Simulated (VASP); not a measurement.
# Al3Ni3O in VASP: a series of runs

The runs below take Al3Ni3O through single point, with PBEsol.

All numbers are computed with VASP 6.6.1; they aren't measurements. Logs are shortened: lines on timing, memory, paths and dates and some standing lists are left out, and cuts for length are marked.

## 1. The cell of the first run

The cell holds a slab with vacuum, 7 atoms: a = 2.862 Å, b = 2.862 Å, c = 26.155 Å, α = 90.00°, β = 90.00°, γ = 90.00°.

## 2. Single point, PBEsol

Contents of INCAR:

```
PREC     = Accurate       # precision mode
ENCUT    = 520            # plane-wave cutoff, eV
EDIFF    = 1E-6           # SCF threshold, eV
ISMEAR   = 0              # smearing method
SIGMA    = 0.1            # smearing width, eV
LREAL    = False          # projectors in reciprocal space
LASPH    = True           # aspherical terms in the spheres
NELM     = 60             # most SCF steps
ALGO     = Normal         # electronic algorithm
ISIF     = 2              # what is computed and relaxed
LWAVE    = False          # write WAVECAR
LCHARG   = False          # write CHGCAR
LDIPOL   = True         
IDIPOL   = 3            
DIPOL    = 0.5 0.5 0.491
GGA      = PS             # functional
NBANDS   = 32             # bands
```

Contents of KPOINTS:

```
regular mesh
0
Gamma
  10 10 1
```

Contents of POSCAR:

```
Al3Ni3O
1.0
    2.8621655520      0.0000000000      0.0000000000
    0.0000000000      2.8621655520      0.0000000000
    0.0000000000      0.0000000000     26.1554138800
Ni Al O
3 3 1
Direct
    0.5000000000      0.5000000000      0.3249805198
    0.5000000000      0.5000000000      0.4344097021
    0.5000000000      0.5000000000      0.5423433576
    0.0000000000      0.0000000000      0.3796951110
    0.0000000000      0.0000000000      0.4884436526
    0.0000000000      0.0000000000      0.6005574804
    0.0000000000      0.0000000000      0.6652000560
```

Potentials or basis: VASP PAW PBE potentials, release 64 (Ni, Al, O).

Run with:

```console
$ cat potpaw_PBE.64/Ni/POTCAR potpaw_PBE.64/Al/POTCAR potpaw_PBE.64/O/POTCAR > POTCAR
$ mpirun -np 1 vasp_std > vasp.out
```

OUTCAR:

```text
PREC = Accurate
   ENCUT = 520
   EDIFF = 1E-6
   ISMEAR = 0
   LREAL = False
   LASPH = True
   NELM = 60
   ISIF = 2
   GGA = PS

 ion  position               nearest neighbor table
   1  0.500  0.500  0.325-   4 2.48   4 2.48   4 2.48   4 2.48   2 2.86
   2  0.500  0.500  0.434-   5 2.47   5 2.47   5 2.47   5 2.47   4 2.48   4 2.48   4 2.48   4 2.48
                             3 2.82   1 2.86
   3  0.500  0.500  0.542-   5 2.47   5 2.47   5 2.47   5 2.47   6 2.53   6 2.53   6 2.53   6 2.53
                             2 2.82
   4  0.000  0.000  0.380-   2 2.48   2 2.48   2 2.48   2 2.48   1 2.48   1 2.48   1 2.48   1 2.48
                             5 2.84
   5  0.000  0.000  0.488-   3 2.47   3 2.47   3 2.47   3 2.47   2 2.47   2 2.47   2 2.47   2 2.47
                             4 2.84   6 2.93
   6  0.000  0.000  0.601-   7 1.69   3 2.53   3 2.53   3 2.53   3 2.53   5 2.93
   7  0.000  0.000  0.665-   6 1.69

  LATTYP: Found a simple tetragonal cell.
 ALAT       =     2.8621655520
 C/A-ratio  =     9.1383301926

  Lattice vectors:

 A1 = (   2.8621655520,   0.0000000000,   0.0000000000)
 A2 = (   0.0000000000,   2.8621655520,   0.0000000000)
 A3 = (   0.0000000000,   0.0000000000,  26.1554138800)

Analysis of symmetry for initial positions (statically):
=====================================================================
 Subroutine PRICEL returns:
 Original cell was already a primitive cell.

 Routine SETGRP: Setting up the symmetry group for a
 simple tetragonal supercell.

 Subroutine GETGRP returns: Found  8 space group operations
 (whereof  8 operations were pure point group operations)
 out of a pool of 16 trial point group operations.

The static configuration has the point symmetry C_4v.

Analysis of symmetry for dynamics (positions and initial velocities):
=====================================================================
 Subroutine PRICEL returns:
 Original cell was already a primitive cell.

 Routine SETGRP: Setting up the symmetry group for a
 simple tetragonal supercell.

 Subroutine GETGRP returns: Found  8 space group operations
 (whereof  8 operations were pure point group operations)
 out of a pool of 16 trial point group operations.

The dynamic configuration has the point symmetry C_4v.

 Subroutine INISYM returns: Found  8 space group operations
 (whereof  8 operations are pure point group operations),
 and found     1 'primitive' translations

----------------------------------------------------------------------------------------

                                     Primitive cell

  volume of cell :     214.2649

  direct lattice vectors                    reciprocal lattice vectors
     2.862165552  0.000000000  0.000000000     0.349385800  0.000000000  0.000000000
     0.000000000  2.862165552  0.000000000     0.000000000  0.349385800  0.000000000
     0.000000000  0.000000000 26.155413880     0.000000000  0.000000000  0.038233002

  length of vectors
     2.862165552  2.862165552 26.155413880     0.349385800  0.349385800  0.038233002

  position of ions in fractional coordinates (direct lattice)
     0.500000000  0.500000000  0.324980520
     0.500000000  0.500000000  0.434409702
     0.500000000  0.500000000  0.542343358
     0.000000000  0.000000000  0.379695111
     0.000000000  0.000000000  0.488443653
     0.000000000  0.000000000  0.600557480
     0.000000000  0.000000000  0.665200056

  ion indices of the primitive-cell ions
   primitive index   ion index
                 1           1
                 2           2
                 3           3
                 4           4
                 5           5
                 6           6
                 7           7

----------------------------------------------------------------------------------------

 KPOINTS: regular mesh

Automatic generation of k-mesh.
 Grid dimensions read from file:
 generate k-points for:   10   10    1

 Generating k-lattice:

  Cartesian coordinates                     Fractional coordinates (reciprocal lattice)
     0.034938580  0.000000000  0.000000000     0.100000000  0.000000000  0.000000000
     0.000000000  0.034938580  0.000000000     0.000000000  0.100000000  0.000000000
     0.000000000  0.000000000  0.038233002     0.000000000  0.000000000  1.000000000

  Length of vectors
     0.034938580  0.034938580  0.038233002

  Shift w.r.t. Gamma in fractional coordinates (k-lattice)
     0.000000000  0.000000000  0.000000000

 Subroutine IBZKPT returns following result:
 ===========================================

 Found     21 irreducible k-points:

 Following reciprocal coordinates:
            Coordinates               Weight
  0.000000  0.000000  0.000000      1.000000
  0.100000  0.000000  0.000000      4.000000
  0.200000  0.000000  0.000000      4.000000
  0.300000  0.000000  0.000000      4.000000
  0.400000  0.000000  0.000000      4.000000
  0.500000  0.000000  0.000000      2.000000
[... 13 lines left out ...]
  0.500000  0.400000  0.000000      4.000000
  0.500000  0.500000  0.000000      1.000000
   k-points           NKPTS =     21   k-points in BZ     NKDIM =     21   number of bands    NBANDS=     32
   number of dos      NEDOS =    301   number of ions     NIONS =      7
   total plane-waves  NPLWV = 112896
   dimension x,y,z NGX =    24 NGY =   24 NGZ =  196
   dimension x,y,z NGXF=    48 NGYF=   48 NGZF=  392
   ions per type =               3   3   1
   NGX,Y,Z   is equivalent  to a cutoff of  13.94, 13.94, 12.46 a.u.
   NGXF,Y,Z  is equivalent  to a cutoff of  27.88, 27.88, 24.92 a.u.
 SYSTEM =  unknown system
   PREC   = accura    normal or accurate (medium, high low for compatibility)
   ISTART =      0    job   : 0-new  1-cont  2-samecut
   ICHARG =      2    charge: 1-file 2-atom 10-const
   ISPIN  =      1    spin polarized calculation?
   LNONCOLLINEAR =      F non collinear calculations
   LSORBIT =      F    spin-orbit coupling
   LASPH  =      T    aspherical Exc in radial PAW
   ENCUT  =  520.0 eV  38.22 Ry    6.18 a.u.   5.32  5.32 48.63*2*pi/ulx,y,z
   NELM   =     60;   NELMIN=  2; NELMDL= -5     # of ELM steps
   EDIFF  = 0.1E-05   stopping-criterion for ELM
   LREAL  =      F    real-space projection
   EDIFFG = 0.1E-04   stopping-criterion for IOM
   NSW    =      0    number of steps for IOM
   IBRION =     -1    ionic relax: 0-MD 1-quasi-New 2-CG
   NFREE  =      0    steps in history (QN), initial steepest desc. (CG)
   ISIF   =      2    stress and relaxation
   ISYM   =      2    0-nonsym 1-usesym 2-fastsym
   POTIM  = 0.5000    time-step for ionic-motion
   TEBEG  =    0.0;   TEEND  =   0.0 temperature during run
   PSTRESS=    0.0 pullay stress
   NELECT =      45.0000    total number of electrons
   NUPDOWN=      -1.0000    fix difference up-down
   EMIN   =  10.00;   EMAX   =-10.00  energy-range for DOS
   EFERMI =   0.00;   METHOD = LEGACY
   ISMEAR =     0;   SIGMA  =   0.10  broadening in eV -4-tet -1-fermi 0-gaus
   EFERMI_NEDOS =   21; number of points for ismear=-14 and -15
   IALGO  =     38    algorithm
   IMIX   =      4    mixing-type and parameters
     AMIX     =   0.40;   BMIX     =  1.00
     AMIX_MAG =   1.60;   BMIX_MAG =  1.00
  volume/ion in A,a.u.               =      30.61       206.56
  Fermi-wavevector in a.u.,A,eV,Ry     =   0.973110  1.838911 12.883945  0.946943
  Thomas-Fermi vector in A             =   2.103463
   LORBIT       =      0    0 simple, 1 ext, 2 COOP (PROOUT), +10 PAW based schemes
   GGA     = PS    functional components
   LHFCALC =     F    Hartree Fock is set to
   AEXX    =    0.0000 exact exchange contribution
   IVDW    =     0    specifies the selected vdW correction
   LEPSILON=     F    determine dielectric tensor
   LRPA    =     F    only Hartree local field effects (RPA)
 non-spin polarized calculation
 Gauss-broadening in eV      SIGMA  =   0.10
  energy-cutoff  :      520.00
  volume of cell :      214.26
 maximum number of plane-waves:      5817
 NGX is ok and might be reduce to    24
   NGX = 11   NGY = 11   NGZ = 97

 number of electron      45.0000029 magnetization

 dipolmoment           0.000000      0.000000      0.230030 electrons x Angstroem

 Free energy of the ion-electron system (eV)
  ---------------------------------------------------
  ext. energy  EPLUGINS =         0.00000000
  ---------------------------------------------------
  free energy    TOTEN  =       -37.87484220 eV

  energy without entropy =      -37.84397598  energy(sigma->0) =      -37.85940909

 E-fermi :  -1.3079     XC(G=0):  -5.2451

 val. band max:       -1.3191636544   @ k =   0.4000   0.3000   0.0000
 cond. band min:      -1.2947372110   @ k =   0.3000   0.1000   0.0000
 fundamental gap:      0.0244264435
 Fermi energy:        -1.3079311490

 k-point     1 :       0.0000    0.0000    0.0000
  band No.  band energies     occupation
      1     -17.8306      2.00000
      2     -12.0343      2.00000
      3     -10.5046      2.00000
      4      -8.4665      2.00000
      5      -6.2390      2.00000
      6      -4.7338      2.00000
[... 24 lines left out ...]
     31       6.5943      0.00000
     32       6.5943      0.00000

 k-point     2 :       0.1000    0.0000    0.0000
  band No.  band energies     occupation
      1     -17.7917      2.00000
      2     -11.8503      2.00000
      3     -10.3290      2.00000
      4      -8.3136      2.00000
      5      -6.1118      2.00000
      6      -4.6678      2.00000
[... 24 lines left out ...]
     31       5.5126      0.00000
     32       6.1979      0.00000
[... 628 lines left out ...]
     31       3.3230      0.00000
     32       4.0101      0.00000

 k-point    21 :       0.5000    0.5000    0.0000
  band No.  band energies     occupation
      1     -17.0349      2.00000
      2      -6.4100      2.00000
      3      -5.7654      2.00000
      4      -5.2896      2.00000
      5      -5.2896      2.00000
      6      -4.6328      2.00000
[... 24 lines left out ...]
     31       3.1510      0.00000
     32       3.9424      0.00000

------------------------ aborting loop because EDIFF is reached ----------------------------------------

 vacuum level on the upper side and lower side of the slab       (xc-potential included)         2.262        -2.681

  FORCE on cell =-STRESS in cart. coord.  units (eV):
  Direction    XX          YY          ZZ          XY          YZ          ZX
  --------------------------------------------------------------------------------------
  -------------------------------------------------------------------------------------
  Total       -3.3144735     -3.3144735     -0.4179548      0.0000000      0.0000000     -0.0000000
  in kB      -24.7841507    -24.7841507     -3.1252792      0.0000000      0.0000000     -0.0000000
  external PRESSURE =     -17.5645268 kB  Pullay stress =       0.0000000 kB

 VOLUME and BASIS-vectors are now :
 -----------------------------------------------------------------------------
  energy-cutoff  :      520.00
  volume of cell :      214.26
      direct lattice vectors                 reciprocal lattice vectors
     2.862165552  0.000000000  0.000000000     0.349385800  0.000000000  0.000000000
     0.000000000  2.862165552  0.000000000     0.000000000  0.349385800  0.000000000
     0.000000000  0.000000000 26.155413880     0.000000000  0.000000000  0.038233002

 POSITION                                       TOTAL-FORCE (eV/Angst)
 -----------------------------------------------------------------------------------
      1.43108      1.43108      8.50000         0.000000     -0.000000      0.733383
      1.43108      1.43108     11.36217         0.000000     -0.000000      0.345999
      1.43108      1.43108     14.18521         0.000000      0.000000      0.032702
      0.00000      0.00000      9.93108        -0.000000      0.000000     -1.085150
      0.00000      0.00000     12.77545         0.000000      0.000000      0.012212
      0.00000      0.00000     15.70783        -0.000000      0.000000     -0.150099
      0.00000      0.00000     17.39858         0.000000      0.000000      0.110952
 -----------------------------------------------------------------------------------
    total drift:                                0.000000     -0.000000      0.000456

  FREE ENERGIE OF THE ION-ELECTRON SYSTEM (eV)
  ---------------------------------------------------
  free  energy   TOTEN  =       -37.8748421973 eV

  energy  without entropy=      -37.8439759800  energy(sigma->0) =      -37.85940909

 vacuum level on the upper side and lower side of the slab         8.387         3.345
```

Wall time 4.9 min (1 thread of Intel Xeon Platinum 8124M at 3.00GHz (Skylake/Cascade Lake), shared host); peak memory 0.4 GiB.

Results:

```yaml
Free_energy: -37.8748 eV
Largest_force: 1.085 eV/Å
Band_gap_on_the_k_mesh: zero (an odd number of electrons rules out a gap without spin polarisation)
```

Forces in eV/Å, atoms in the order of the input:
```
Ni   0.000  0.000  0.733
Ni   0.000  0.000  0.346
Ni   0.000  0.000  0.033
Al   0.000  0.000 -1.085
Al   0.000  0.000  0.012
Al   0.000  0.000 -0.150
O    0.000  0.000  0.111
```

Caveat: the PAW data sets were made with another functional, which shifts forces and pressure a little; an odd number of electrons without spin polarisation forces a metal; a magnetic or distorted state may lie lower; the run has no spin polarisation.

## 3. Single point, PBEsol

Contents of INCAR:

```
ALGO = Normal ; DIPOL = 0.5 0.5 0.486
EDIFF = 1E-6 ; ENCUT = 520
GGA = PS ; IDIPOL = 3
ISIF = 2 ; ISMEAR = 0
LASPH = T ; LCHARG = F
LDIPOL = T ; LREAL = F
LWAVE = F ; NBANDS = 32
NELM = 80 ; PREC = Accurate
SIGMA = 0.1
```

Contents of KPOINTS:

```
k-points
0
Gamma
  10 10 1
```

Contents of POSCAR:

```
Al3Ni3O
1.0
    2.8621655520      0.0000000000      0.0000000000
    0.0000000000      2.8621655520      0.0000000000
    0.0000000000      0.0000000000     26.1554138800
Ni Al O
3 3 1
Direct
    0.5000000000      0.5000000000      0.3249805198
    0.5000000000      0.5000000000      0.4344097021
    0.5000000000      0.5000000000      0.5403438305
    0.0000000000      0.0000000000      0.3796951110
    0.0000000000      0.0000000000      0.4890567739
    0.0000000000      0.0000000000      0.6057701308
    0.5000000000      0.5000000000      0.6288946090
```

Potentials or basis: VASP PAW PBE potentials, release 64 (Ni, Al, O).

Run with:

```console
$ cat potpaw_PBE.64/Ni/POTCAR potpaw_PBE.64/Al/POTCAR potpaw_PBE.64/O/POTCAR > POTCAR
$ mpirun -np 1 vasp_std > vasp.out
```

Wall time 4.5 min (1 thread of Intel Xeon Platinum 8124M at 3.00GHz (Skylake/Cascade Lake), shared host); peak memory 0.4 GiB.

It converged, with:

* Free energy: -40.7705 eV
* Largest force: 0.978 eV/Å
* Band gap on the k mesh: zero (an odd number of electrons rules out a gap without spin polarisation)

Forces in eV/Å, atoms in the order of the input:
```
Ni   0.000  0.000  0.714
Ni   0.000  0.000  0.260
Ni   0.000  0.000 -0.002
Al   0.000  0.000 -0.978
Al   0.000  0.000 -0.008
Al   0.000  0.000  0.012
O    0.000  0.000  0.002
```

Levels at points of the mesh, in eV from the Fermi level:
```
           k point  band 20  band 21  band 22  band 23  band 24  band 25  band 26  band 27
(0.00, 0.00, 0.00)    -0.89    -0.89    -0.67    -0.57     0.43     2.08     3.64     4.14
(0.50, 0.00, 0.00)    -0.84    -0.79    -0.76    -0.62    -0.21     1.21     2.41     3.41
(0.50, 0.50, 0.00)    -0.70    -0.19     0.63     0.63     0.71     1.68     2.12     2.66
```

Caveat: the PAW data sets were made with another functional, which shifts forces and pressure a little; an odd number of electrons without spin polarisation forces a metal; a magnetic or distorted state may lie lower; the run has no spin polarisation. Spin polarisation is off, so any magnetic state and its effect on volume and gap are missing.

The gap in the log of VASP goes by the Fermi energy; the results here count the filled bands.